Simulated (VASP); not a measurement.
Here is a VASP 6.6.1 calculation.

The input INCAR:

```
PREC = Accurate
ENCUT = 400
EDIFF = 1E-6
ISMEAR = 0
SIGMA = 0.1
LREAL = F
LASPH = T
NELM = 120
ALGO = Normal
ISIF = 2
LWAVE = F
LCHARG = F
GGA = CA
NBANDS = 27
GGA_COMPAT = F
```

Contents of KPOINTS:

```
Automatic mesh
0
Gamma
  5 5 2
```

Contents of POSCAR:

```
ZrBr
1.0
    3.6286478900      0.1086050100      0.1184051800
   -1.7202689200      2.9327251700     -0.1110672400
   -1.4667032300      0.7814081900     10.0319429600
Zr Br
2 2
Direct
    0.1134644043      0.7177216142      0.6089876717
    0.7817301176      0.1970040444      0.3620060256
    0.4426444222      0.7351205929      0.1666912810
    0.6656038763      0.4248681549      0.8409721846
```

Potentials or basis: VASP PAW LDA potentials, release 64 (Zr_sv, Br).

Run with:

```bash
$ cat potpaw_LDA.64/Zr_sv/POTCAR potpaw_LDA.64/Br/POTCAR > POTCAR
$ mpirun -np 1 vasp_std > vasp.out
```

(1) Predict the pressure.

(2) Predict the largest force.

(3) Estimate the band gap on the k mesh.

Answers

(1) -7.4 GPa.

(2) 1.959 eV/Å.

(3) 0.09 eV (least direct gap 0.34 eV).

Caveat: the stress differs along the axes, from -11 to -2 GPa; forces of over 1 eV/Å act on the atoms, so gaps and moduli don't describe the material at rest.

Run time: the LDA single point behind this (4 atoms in its input) took 55 s (wall time) on one MPI rank of Intel Xeon 8481C. The host was shared with other jobs.
